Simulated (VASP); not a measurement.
Wanted: the native input for a VASP 6.6.1 run.

| Property | Result |
| --- | --- |
| Task | single point |
| Functional | LDA |
| Potentials or basis | VASP PAW LDA potentials, release 64 (La, S) |
| Cutoff | 500 eV |
| k mesh | 14 × 14 × 14 |
| Occupations | gaussian, width 0.1 eV |
| Spin | no spin polarisation |
| Dipole correction | no |
| Further INCAR settings | ALGO = Normal; EDIFF = 1e-06; NBANDS = 16 |

The structure of LaS lies in POSCAR:

```
LaS
1.0
    3.3327130802      0.0000000000      0.0000000000
    0.0000000000      3.3327130802      0.0000000000
    0.0000000000      0.0000000000      3.3327130802
La S
1 1
Direct
    0.0000000000      0.0000000000      0.0000000000
    0.5000000000      0.5000000000      0.5000000000
```

The input as run:

INCAR

```
  PREC = Accurate
  ENCUT = 500
  EDIFF = 1E-6
  ISMEAR = 0
  SIGMA = 0.1
  LREAL = F
  LASPH = T
  NELM = 200
  ALGO = Normal
  ISIF = 2
  LWAVE = F
  LCHARG = T
  GGA = CA
  LELF = T
  LVHAR = T
  NBANDS = 16
  GGA_COMPAT = F
  LMAXMIX = 6
```

KPOINTS

```
regular mesh
0
Gamma
  14 14 14
```

Potentials or basis: VASP PAW LDA potentials, release 64 (La, S).

Run with:

```sh
$ cat potpaw_LDA.64/La/POTCAR potpaw_LDA.64/S/POTCAR > POTCAR
$ mpirun -np 1 vasp_std > vasp.out
```

It gave:

| Property | Result |
| --- | --- |
| Pressure | 17.9 GPa |
| Band gap on the k mesh | zero (an odd number of electrons rules out a gap without spin polarisation) |

Caveat: the cell stands under pressure; spin-orbit coupling is left out, which moves the levels of the heavy elements; an odd number of electrons without spin polarisation forces a metal; a magnetic or distorted state may lie lower.

It took 42 s on 1 thread of Intel(R) Xeon(R) Processor (Emerald Rapids) (shared host), peak memory 0.2 GiB.
